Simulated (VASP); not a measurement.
# NbTe (Cmmm) in VASP: a series of runs

Runs on NbTe. Level: PBE. Tasks: single point.

Program: VASP 6.6.1. These are calculated values, not measurements. Logs are shortened: lines on timing, memory, paths and dates and some standing lists are left out, and cuts for length are marked.

**1. The cell of the first run**

It takes space group Cmmm (No. 65, orthorhombic). The conventional cell has a = 3.513 Å, b = 5.540 Å, c = 4.448 Å, α = 90.00°, β = 90.00°, γ = 90.00°. Within 3.7 Å of Nb (site symmetry mmm) lie 8 Te at 2.83 to 3.55 Å and 6 Nb at 3.28 to 3.51 Å. Te (site symmetry mmm) has 8 Nb at 2.83 to 3.55 Å and 6 Te at 3.28 to 3.51 Å within 3.7 Å.

**2. Single point, PBE**

The input, INCAR:

```
  PREC = Accurate
  ENCUT = 520
  EDIFF = 1E-7
  ISMEAR = 0
  SIGMA = 0.2
  LREAL = False
  LASPH = True
  NELM = 80
  ALGO = Normal
  ISIF = 2
  LWAVE = False
  LCHARG = False
  GGA = PE
  NBANDS = 27
```

The input, KPOINTS:

```
regular mesh
0
Gamma
  6 6 4
```

The input, POSCAR:

```
NbTe
1.0
    1.7564770197      2.7702205346      0.0000000000
    0.0000000000      0.0000000000     -4.4475694270
   -5.2694310592      2.7702205346      0.0000000000
Nb Te
2 2
Direct
    0.0000000000      0.0000000000      1.0000000000
    0.5000000000      0.0000000000      0.5000000000
    0.2500000000      0.5000000000      0.7500000000
    0.7500000000      0.5000000000      0.2500000000
```

Potentials or basis: VASP PAW PBE potentials, release 64 (Nb_sv, Te).

The run is started by

```console
cat potpaw_PBE.64/Nb_sv/POTCAR potpaw_PBE.64/Te/POTCAR > POTCAR
mpirun -np 1 vasp_std > vasp.out
```

OUTCAR:

```text
PREC = Accurate
   ENCUT = 520
   EDIFF = 1E-7
   ISMEAR = 0
   LREAL = False
   LASPH = True
   NELM = 80
   ISIF = 2
   GGA = PE

 ion  position               nearest neighbor table
   1  0.000  0.000  0.000-   3 2.83   4 2.83   3 2.83   4 2.83
   2  0.500  0.000  0.500-   3 2.83   4 2.83   3 2.83   4 2.83
   3  0.250  0.500  0.750-   1 2.83   2 2.83   1 2.83   2 2.83   4 3.28   4 3.28   4 3.51   4 3.51

   4  0.750  0.500  0.250-   1 2.83   2 2.83   1 2.83   2 2.83   3 3.28   3 3.28   3 3.51   3 3.51

  LATTYP: Found a simple monoclinic cell.
 ALAT       =     3.2801422730
 B/A-ratio  =     1.3559074750
 C/A-ratio  =     1.8149324209
 COS(beta)  =    -0.0809891567

  Lattice vectors:

 A1 = (   1.7564770197,   2.7702205346,   0.0000000000)
 A2 = (   0.0000000000,   0.0000000000,  -4.4475694270)
 A3 = (  -5.2694310592,   2.7702205346,   0.0000000000)

Analysis of symmetry for initial positions (statically):
=====================================================================
 Subroutine PRICEL returns following result:

  LATTYP: Found a base centered orthorhombic cell.
 ALAT       =     3.5129540395
 B/A-ratio  =     1.5771459026
 C/A-ratio  =     1.2660482822

  Lattice vectors:

 A1 = (  -1.7564770197,  -2.7702205346,   0.0000000000)
 A2 = (  -1.7564770197,   2.7702205346,   0.0000000000)
 A3 = (   0.0000000000,   0.0000000000,  -4.4475694270)

   2 primitive cells build up your supercell.

 Routine SETGRP: Setting up the symmetry group for a
 simple monoclinic supercell.

 Subroutine GETGRP returns: Found  4 space group operations
 (whereof  4 operations were pure point group operations)
 out of a pool of  4 trial point group operations.

The static configuration has the point symmetry C_2h.

Analysis of symmetry for dynamics (positions and initial velocities):
=====================================================================
 Subroutine PRICEL returns following result:

  LATTYP: Found a base centered orthorhombic cell.
 ALAT       =     3.5129540395
 B/A-ratio  =     1.5771459026
 C/A-ratio  =     1.2660482822

  Lattice vectors:

 A1 = (  -1.7564770197,  -2.7702205346,   0.0000000000)
 A2 = (  -1.7564770197,   2.7702205346,   0.0000000000)
 A3 = (   0.0000000000,   0.0000000000,  -4.4475694270)

   2 primitive cells build up your supercell.

 Routine SETGRP: Setting up the symmetry group for a
 simple monoclinic supercell.

 Subroutine GETGRP returns: Found  4 space group operations
 (whereof  4 operations were pure point group operations)
 out of a pool of  4 trial point group operations.

The dynamic configuration has the point symmetry C_2h.

 Subroutine INISYM returns: Found  4 space group operations
 (whereof  4 operations are pure point group operations),
 and found     2 'primitive' translations

----------------------------------------------------------------------------------------

                                     Primitive cell

  volume of cell :      43.2822

  direct lattice vectors                    reciprocal lattice vectors
    -1.756477020 -2.770220535  0.000000000    -0.284660713 -0.180491045  0.000000000
    -1.756477020  2.770220535  0.000000000    -0.284660713  0.180491045  0.000000000
     0.000000000  0.000000000 -4.447569427     0.000000000  0.000000000 -0.224841909

  length of vectors
     3.280142273  3.280142273  4.447569427     0.337058954  0.337058954  0.224841909

  position of ions in fractional coordinates (direct lattice)
     0.000000000  0.000000000  0.000000000
     0.500000000  0.500000000  0.500000000

  ion indices of the primitive-cell ions
   primitive index   ion index
                 1           1
                 2           3

----------------------------------------------------------------------------------------

 KPOINTS: regular mesh

Automatic generation of k-mesh.
 Grid dimensions read from file:
 generate k-points for:    6    6    4

 Generating k-lattice:

  Cartesian coordinates                     Fractional coordinates (reciprocal lattice)
     0.023721726  0.045122761  0.000000000     0.166666667  0.000000000 -0.000000000
     0.000000000  0.000000000 -0.037473651     0.000000000  0.166666667  0.000000000
    -0.035582589  0.022561381  0.000000000     0.000000000  0.000000000  0.250000000

  Length of vectors
     0.050978269  0.037473651  0.042132369

  Shift w.r.t. Gamma in fractional coordinates (k-lattice)
     0.000000000  0.000000000  0.000000000

 Subroutine IBZKPT returns following result:
 ===========================================

 Found     56 irreducible k-points:

 Following reciprocal coordinates:
            Coordinates               Weight
  0.000000  0.000000  0.000000      1.000000
  0.166667  0.000000 -0.000000      2.000000
  0.333333  0.000000  0.000000      2.000000
  0.500000  0.000000  0.000000      1.000000
  0.000000  0.166667  0.000000      2.000000
  0.166667  0.166667 -0.000000      4.000000
[... 16 lines left out ...]
  0.000000  0.166667  0.250000      4.000000
  0.166667  0.166667  0.250000      4.000000
 [... further k-points ...]
   k-points           NKPTS =     56   k-points in BZ     NKDIM =     56   number of bands    NBANDS=     27
   number of dos      NEDOS =    301   number of ions     NIONS =      4
   total plane-waves  NPLWV =  41472
   dimension x,y,z NGX =    24 NGY =   36 NGZ =   48
   dimension x,y,z NGXF=    48 NGYF=   72 NGZF=   96
   ions per type =               2   2
   NGX,Y,Z   is equivalent  to a cutoff of  12.16, 13.46, 13.40 a.u.
   NGXF,Y,Z  is equivalent  to a cutoff of  24.33, 26.91, 26.81 a.u.
 SYSTEM =  unknown system
   PREC   = accura    normal or accurate (medium, high low for compatibility)
   ISTART =      0    job   : 0-new  1-cont  2-samecut
   ICHARG =      2    charge: 1-file 2-atom 10-const
   ISPIN  =      1    spin polarized calculation?
   LNONCOLLINEAR =      F non collinear calculations
   LSORBIT =      F    spin-orbit coupling
   LASPH  =      T    aspherical Exc in radial PAW
   ENCUT  =  520.0 eV  38.22 Ry    6.18 a.u.   6.10  8.27 11.07*2*pi/ulx,y,z
   NELM   =     80;   NELMIN=  2; NELMDL= -5     # of ELM steps
   EDIFF  = 0.1E-06   stopping-criterion for ELM
   LREAL  =      F    real-space projection
   EDIFFG = 0.1E-05   stopping-criterion for IOM
   NSW    =      0    number of steps for IOM
   IBRION =     -1    ionic relax: 0-MD 1-quasi-New 2-CG
   NFREE  =      0    steps in history (QN), initial steepest desc. (CG)
   ISIF   =      2    stress and relaxation
   ISYM   =      2    0-nonsym 1-usesym 2-fastsym
   POTIM  = 0.5000    time-step for ionic-motion
   TEBEG  =    0.0;   TEEND  =   0.0 temperature during run
   PSTRESS=    0.0 pullay stress
   NELECT =      38.0000    total number of electrons
   NUPDOWN=      -1.0000    fix difference up-down
   EMIN   =  10.00;   EMAX   =-10.00  energy-range for DOS
   EFERMI =   0.00;   METHOD = LEGACY
   ISMEAR =     0;   SIGMA  =   0.20  broadening in eV -4-tet -1-fermi 0-gaus
   EFERMI_NEDOS =   21; number of points for ismear=-14 and -15
   IALGO  =     38    algorithm
   IMIX   =      4    mixing-type and parameters
     AMIX     =   0.40;   BMIX     =  1.00
     AMIX_MAG =   1.60;   BMIX_MAG =  1.00
  volume/ion in A,a.u.               =      21.64       146.04
  Fermi-wavevector in a.u.,A,eV,Ry     =   1.244198  2.351193 21.062210  1.548029
  Thomas-Fermi vector in A             =   2.378475
   LORBIT       =      0    0 simple, 1 ext, 2 COOP (PROOUT), +10 PAW based schemes
   GGA     = PE    functional components
   LHFCALC =     F    Hartree Fock is set to
   AEXX    =    0.0000 exact exchange contribution
   IVDW    =     0    specifies the selected vdW correction
   LEPSILON=     F    determine dielectric tensor
   LRPA    =     F    only Hartree local field effects (RPA)
 non-spin polarized calculation
 Gauss-broadening in eV      SIGMA  =   0.20
  energy-cutoff  :      520.00
  volume of cell :       86.56
 maximum number of plane-waves:      2358
   NGX = 13   NGY = 17   NGZ = 23

 number of electron      37.9999999 magnetization

 Free energy of the ion-electron system (eV)
  ---------------------------------------------------
  ext. energy  EPLUGINS =         0.00000000
  ---------------------------------------------------
  free energy    TOTEN  =       -25.19489250 eV

  energy without entropy =      -25.11285578  energy(sigma->0) =      -25.15387414

 E-fermi :  11.0849     XC(G=0): -11.4232

 val. band max:       11.0610002741   @ k =   0.0000   0.1667   0.0000
 cond. band min:      11.0928636649   @ k =   0.1667   0.5000  -0.0000
 fundamental gap:      0.0318633908
 Fermi energy:        11.0849193335

 k-point     1 :       0.0000    0.0000    0.0000
  band No.  band energies     occupation
      1     -44.3285      2.00000
      2     -44.3004      2.00000
      3     -20.5453      2.00000
      4     -20.4931      2.00000
      5     -20.4381      2.00000
      6     -20.2820      2.00000
[... 19 lines left out ...]
     26      13.9862      0.00000
     27      14.6378      0.00000

 k-point     2 :       0.1667    0.0000   -0.0000
  band No.  band energies     occupation
      1     -44.3217      2.00000
      2     -44.2974      2.00000
      3     -20.5201      2.00000
      4     -20.4823      2.00000
      5     -20.4347      2.00000
      6     -20.3135      2.00000
[... 19 lines left out ...]
     26      14.2861      0.00000
     27      15.6992      0.00000

 k-point     3 :       0.3333    0.0000    0.0000
  band No.  band energies     occupation
      1     -44.3068      2.00000
      2     -44.2927      2.00000
      3     -20.4701      2.00000
      4     -20.4579      2.00000
      5     -20.4305      2.00000
      6     -20.4124      2.00000
[... 594 lines left out ...]
      1     -44.3243      2.00000
      2     -44.3044      2.00000
      3     -20.5026      2.00000
      4     -20.4910      2.00000
      5     -20.4518      2.00000
      6     -20.3128      2.00000
[... 19 lines left out ...]
     26      13.1681      0.00000
     27      15.7051      0.00000

 k-point    24 :       0.1667    0.1667    0.2500
  band No.  band energies     occupation
      1     -44.3161      2.00000
      2     -44.3028      2.00000
      3     -20.4815      2.00000
      4     -20.4803      2.00000
      5     -20.4477      2.00000
      6     -20.3206      2.00000
[... 19 lines left out ...]
     26      13.5018      0.00000
     27      14.7213      0.00000

 [... further k-points ...]

------------------------ aborting loop because EDIFF is reached ----------------------------------------

  FORCE on cell =-STRESS in cart. coord.  units (eV):
  Direction    XX          YY          ZZ          XY          YZ          ZX
  --------------------------------------------------------------------------------------
  -------------------------------------------------------------------------------------
  Total       -0.0590193     -0.1525035     -0.0358600     -0.4325147      0.0000000      0.0000000
  in kB       -1.0923576     -2.8226104     -0.6637143     -8.0051958      0.0000000      0.0000000
  external PRESSURE =      -1.5262274 kB  Pullay stress =       0.0000000 kB

 VOLUME and BASIS-vectors are now :
 -----------------------------------------------------------------------------
  energy-cutoff  :      520.00
  volume of cell :       86.56
      direct lattice vectors                 reciprocal lattice vectors
     1.756477020  2.770220535  0.000000000     0.142330356  0.270736568  0.000000000
     0.000000000  0.000000000 -4.447569427     0.000000000  0.000000000 -0.224841909
    -5.269431059  2.770220535  0.000000000    -0.142330356  0.090245523  0.000000000

 POSITION                                       TOTAL-FORCE (eV/Angst)
 -----------------------------------------------------------------------------------
      0.00000      0.00000      0.00000        -0.000000      0.000000      0.000000
     -1.75648      2.77022      0.00000        -0.000000      0.000000      0.000000
     -3.51295      2.77022     -2.22378         0.000000     -0.000000     -0.000000
     -0.00000      2.77022     -2.22378         0.000000      0.000000     -0.000000
 -----------------------------------------------------------------------------------
    total drift:                                0.000000      0.000000     -0.000000

  FREE ENERGIE OF THE ION-ELECTRON SYSTEM (eV)
  ---------------------------------------------------
  free  energy   TOTEN  =       -25.1948924955 eV

  energy  without entropy=      -25.1128557823  energy(sigma->0) =      -25.15387414
```

It took 2.1 min on 1 thread of Intel Xeon Platinum 8259CL at 2.50GHz (Skylake/Cascade Lake), shared host; peak memory 0.26 GiB.

Results:

- Free energy: -25.1949 eV
- Pressure: -0.2 GPa
- Band gap on the k mesh: zero (bands 19 and 20 overlap by 1.47 eV)

Levels at points of the mesh, in eV from the Fermi level:
```tsv
k point	band 17	band 18	band 19	band 20	band 21	band 22
(0.00, 0.00, 0.00)	-0.06	0.34	0.43	0.81	1.00	1.42
(0.50, 0.00, 0.00)	-0.98	-0.98	-0.78	-0.78	0.21	0.21
(0.00, 0.50, 0.00)	-0.79	-0.29	-0.26	-0.15	0.09	1.02
(0.50, 0.50, 0.00)	-1.63	-1.63	-0.20	-0.20	1.48	1.48
(0.00, 0.00, 0.50)	-0.55	-0.55	0.69	0.69	0.83	0.83
(0.50, 0.00, 0.50)	-1.98	-1.97	-0.50	0.43	1.00	1.20
(0.00, 0.50, 0.50)	-0.60	-0.60	0.12	0.12	0.32	0.32
(0.50, 0.50, 0.50)	-0.62	-0.29	-0.26	-0.15	0.15	1.12
```

Caveat: spin-orbit coupling is left out, which moves the levels of the heavy elements.

**3. Single point, PBE**

The input, INCAR:

```
PREC     = Accurate       # precision mode
ENCUT    = 520            # plane-wave cutoff, eV
EDIFF    = 1E-6           # SCF threshold, eV
ISMEAR   = 0              # smearing method
SIGMA    = 0.1            # smearing width, eV
LREAL    = False          # projectors in reciprocal space
LASPH    = True           # aspherical terms in the spheres
NELM     = 100            # most SCF steps
ALGO     = Normal         # electronic algorithm
ISIF     = 2              # what is computed and relaxed
LWAVE    = False          # write WAVECAR
LCHARG   = False          # write CHGCAR
GGA      = PE             # functional
NBANDS   = 16             # bands
```

The input, KPOINTS:

```
regular mesh
0
Gamma
  18 18 12
```

The input, POSCAR:

```
NbTe
1.0
    1.7564770197     -2.7702205346      0.0000000000
    1.7564770197      2.7702205346      0.0000000000
    0.0000000000      0.0000000000      4.4475694270
Nb Te
1 1
Direct
    0.0000000000      0.0000000000      0.0000000000
    0.5000000000      0.5000000000      0.5000000000
```

Potentials or basis: VASP PAW PBE potentials, release 64 (Nb_sv, Te).

The run is started by

```console
cat potpaw_PBE.64/Nb_sv/POTCAR potpaw_PBE.64/Te/POTCAR > POTCAR
mpirun -np 1 vasp_std > vasp.out
```

Run time: 5.2 min. Hardware: 1 thread of Intel Xeon Platinum 8259CL at 2.50GHz (Skylake/Cascade Lake), shared host; peak memory 0.55 GiB.

Results (log left out):

| Quantity | Value |
| --- | --- |
| Free energy | -12.5863 eV |
| Pressure | -0.2 GPa |
| Band gap on the k mesh | zero (an odd number of electrons rules out a gap without spin polarisation) |

Stress tensor (GPa, compression positive):
```
-0.24  0.00  0.00
 0.00 -0.13  0.00
 0.00  0.00 -0.24
```

Levels at points of the mesh, in eV from the Fermi level:
```tsv
k point	band 7	band 8	band 9	band 10	band 11	band 12	band 13	band 14
(0.00, 0.00, 0.00)	-3.39	-0.86	-0.04	0.36	0.85	1.44	1.87	2.93
(0.50, 0.00, 0.00)	-5.20	-3.14	0.46	1.03	2.03	2.74	3.57	3.89
(0.50, 0.50, 0.00)	-2.55	-2.02	-1.94	-1.93	-0.48	1.23	2.70	3.91
(0.00, 0.00, 0.50)	-1.88	-1.56	-0.78	0.10	1.04	2.25	5.17	6.41
(0.50, 0.00, 0.50)	-4.08	-2.84	-0.26	-0.23	-0.11	1.15	2.16	4.73
(0.50, 0.50, 0.50)	-5.47	-3.68	-0.59	0.17	1.50	2.70	3.38	3.60
```

Caveat: spin-orbit coupling is left out, which moves the levels of the heavy elements.

The gap in the log of VASP goes by the Fermi energy; the results here count the filled bands.